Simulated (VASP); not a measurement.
# Co: single point with PBE

Co:

```
Co
1.0
    -1.24652    2.15904    0.00000
     0.00000    0.00000    4.03693
     3.73956    2.15904    0.00000
Co
4
Direct
  0.50000 0.25000 0.16667
  0.00000 0.25000 0.66667
  0.00000 0.75000 0.33333
  0.50000 0.75000 0.83333
```

| Property | Result |
| --- | --- |
| Program | VASP 6.6.1 |
| Task | single point |
| Functional | PBE |
| Potentials or basis | VASP PAW PBE potentials, release 64 (Co) |
| Cutoff | 520 eV |
| k mesh | 15 × 9 × 9, shifted |
| Occupations | fermi-dirac, width 0.1 eV |
| Spin | collinear spin, ferromagnetic start |
| Starting moments | [1.7, 1.7, 1.7, 1.7] μB |
| Dipole correction | no |
| Further INCAR settings | ALGO = Normal; EDIFF = 1e-06; NBANDS = 30 |

```yaml
Pressure: -0.8 GPa
Net_moment: 6.38 μB per cell
Site_moments: Co +1.62 μB
Valence_electrons_inside_the_program's_atomic_spheres: Co 8.27
```

Stress tensor (GPa, compression positive):
```
-0.66  0.06  0.00
 0.06 -0.73  0.00
 0.00  0.00 -0.94
```

Levels at points of the mesh, in eV from the Fermi level:
Spin up:
```csv
k point,band 18,band 19,band 20,band 21,band 22,band 23,band 24,band 25
"(0.50, 0.50, 0.50)",-0.60,-0.60,-0.60,1.60,1.60,1.60,1.60,7.25
```
Spin down:
| k point | band 12 | band 13 | band 14 | band 15 | band 16 | band 17 |
| --- | --- | --- | --- | --- | --- | --- |
| (0.50, 0.50, 0.50) | -0.06 | 0.25 | 0.25 | 0.25 | 0.25 | 1.27 |

Run time: 8.2 min on 1 thread of Intel Xeon 8259CL, with other jobs on the host, peak memory 0.42 GiB.
